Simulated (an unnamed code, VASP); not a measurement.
**HfSi: VASP beside the unnamed code**

Contents of INCAR:

```
PREC = Accurate ; ENCUT = 520
EDIFF = 1E-6 ; ISMEAR = 0
SIGMA = 0.15 ; LREAL = F
LASPH = T ; NELM = 60
ALGO = Normal ; ISIF = 2
LWAVE = F ; LCHARG = F
GGA = PS ; NBANDS = 38
```

File KPOINTS:

```
regular mesh
0
Gamma
  6 10 8
```

The input POSCAR:

```
HfSi
1.0
    7.0264662860      0.0000000000      0.0000000000
    0.0000000000      3.8724290305      0.0000000000
    0.0000000000      0.0000000000      5.0456915939
Hf Si
4 4
Direct
    0.1755908222      0.2500000000      0.1264896848
    0.3244091778      0.7500000000      0.6264896848
    0.6755908222      0.2500000000      0.3735103152
    0.8244091778      0.7500000000      0.8735103152
    0.0430603597      0.2500000000      0.6402012503
    0.4569396403      0.7500000000      0.1402012503
    0.5430603597      0.2500000000      0.8597987497
    0.9569396403      0.7500000000      0.3597987497
```

Input for the unnamed code:

```yaml
crystal:
  lattice:
    - [7.026466286, 0.0, 0.0]
    - [0.0, 3.8724290305, 0.0]
    - [0.0, 0.0, 5.0456915939]
  atoms:
    - { symbol: Hf, position: [0.1755908222, 0.25, 0.1264896848] }
    - { symbol: Hf, position: [0.3244091778, 0.75, 0.6264896848] }
    - { symbol: Hf, position: [0.6755908222, 0.25, 0.3735103152] }
    - { symbol: Hf, position: [0.8244091778, 0.75, 0.8735103152] }
    - { symbol: Si, position: [0.0430603597, 0.25, 0.6402012503] }
    - { symbol: Si, position: [0.4569396403, 0.75, 0.1402012503] }
    - { symbol: Si, position: [0.5430603597, 0.25, 0.8597987497] }
    - { symbol: Si, position: [0.9569396403, 0.75, 0.3597987497] }
basis:
  ecutwfc: 420
kpoints:
  mp_grid: { grid: [6, 10, 8] }
hamiltonian:
  xc: pbesol
scf:
  occupations: { method: gaussian, width: 0.15 }
output:
  forces: true
  stress: true
  eigenvalues: true
```

Change from the starting cell: strain +0.030 along x and y, -0.030 along z, atoms carried along.

Alike in both runs: task single point; functional PBEsol; k mesh 6 × 10 × 8; occupations gaussian, width 0.15 eV; no spin polarisation.

```csv
,VASP,unnamed code
version,VASP 6.6.1,unnamed code
potentials or method,"VASP PAW PBE potentials, release 64 (Hf_pv, Si)","scalar-relativistic, plane waves, PAW"
plane-wave cutoff (eV),520,420
valence electrons in the cell,56,120
```

The unnamed code gave:

* gap on the k mesh at the Fermi level (eV): none
* pressure (GPa): -3.2
* traceless stress, the component that is largest in VASP (GPa): 10.30
* rms of the force components (eV/Å): 0.179

Problem. Estimate VASP's values.

Solution. gap on the k mesh at the Fermi level (eV): none; pressure (GPa): -3.1; traceless stress, the component that is largest in VASP (GPa): 10.34; rms of the force components (eV/Å): 0.181.

VASP's potentials were made for PBE, not for PBEsol. Atom by atom the forces differ by 0.004 eV/Å (rms over components). A gap of «none» marks a metal or a gap that the smearing closes. The functional is the same, so the differences come from potentials, cutoffs and numerics. VASP's potentials hold 56 valence electrons a cell and the unnamed code's 120, so a difference there can come from the potentials and not from the codes.

Neither program's run includes spin-orbit coupling.

How long it took:

- unnamed code: 32 s of wall time on 2 threads of an Intel Xeon Platinum 8259CL (Skylake/Cascade Lake), started by `dft run input.yaml --threads 2 --pin off --max-ram 5120MiB --backend cpu --events-out ev --progress --plain --runs-dir out`.

Each time is that of a single run on a host shared with other jobs, which can slow it. A run may also have computed things that aren't shown. The unnamed code was a development build.
